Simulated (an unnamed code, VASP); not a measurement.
Two plane-wave programs on MoS2

```xyz
12
Lattice="6.2338 0.0000 0.0000 -3.1169 5.3986 0.0000 0.0000 0.0000 25.9178" Properties=species:S:1:pos:R:3 pbc="T T T"
S     0.6733    3.7719   14.9950
S     2.1853    1.0109   14.9950
S     3.8204    3.7008   14.9950
S     5.3432    1.0283   15.0930
S     0.6723    3.7403   18.1825
S     2.2132    1.0258   18.1825
S     3.7935    3.7175   18.1825
S     5.3432    1.0283   18.1765
Mo   -0.8905    4.6274   16.6281
Mo    0.6724    1.9481   16.6211
Mo    2.2415    4.6135   16.6211
Mo    3.7652    1.9219   16.6211
```

Alike in both runs: task single point; functional PBEsol; dispersion D3(BJ); k mesh 6 × 6 × 1; occupations gaussian, width 0.04 eV; no spin polarisation.

```csv
,VASP,unnamed code
version,VASP 6.6.1,unnamed code
potentials or method,"VASP PAW PBE potentials, release 64 (S, Mo_sv), cutoff 400 eV","scalar-relativistic, plane waves, PAW"
valence electrons in the cell,104,104
```

|  | VASP | unnamed code | unnamed code less VASP |
| --- | --- | --- | --- |
| gap on the k mesh at the Fermi level (eV) | 1.82 | 1.81 | -0.002 |
| least direct gap on the mesh (eV) | 1.82 | 1.81 | -0.002 |
| rms of the force components (eV/Å) | 0.374 | 0.375 | +0.0008 |

VASP's potentials were made for PBE, not for PBEsol, and the unnamed code warns of the same on its side.

How long it took:

|  | VASP | unnamed code |
| --- | --- | --- |
| wall time | not given | 24 s |
| run on | 1 core | 6 threads |
| processor | Intel Xeon Platinum 8375C (Ice Lake) | AMD EPYC (Zen 3) |
| launch command | `mpirun -np 1 vasp_std > vasp.out` | `dft run input.yaml --threads 6 --pin off --max-ram 18432MiB --backend cpu --events-out ev --progress --plain --runs-dir out` |

Each time is that of a single run on a shared host, so it is rough. A run may also have computed things that aren't shown. The unnamed code was a development build. These times show the scale of the cost.
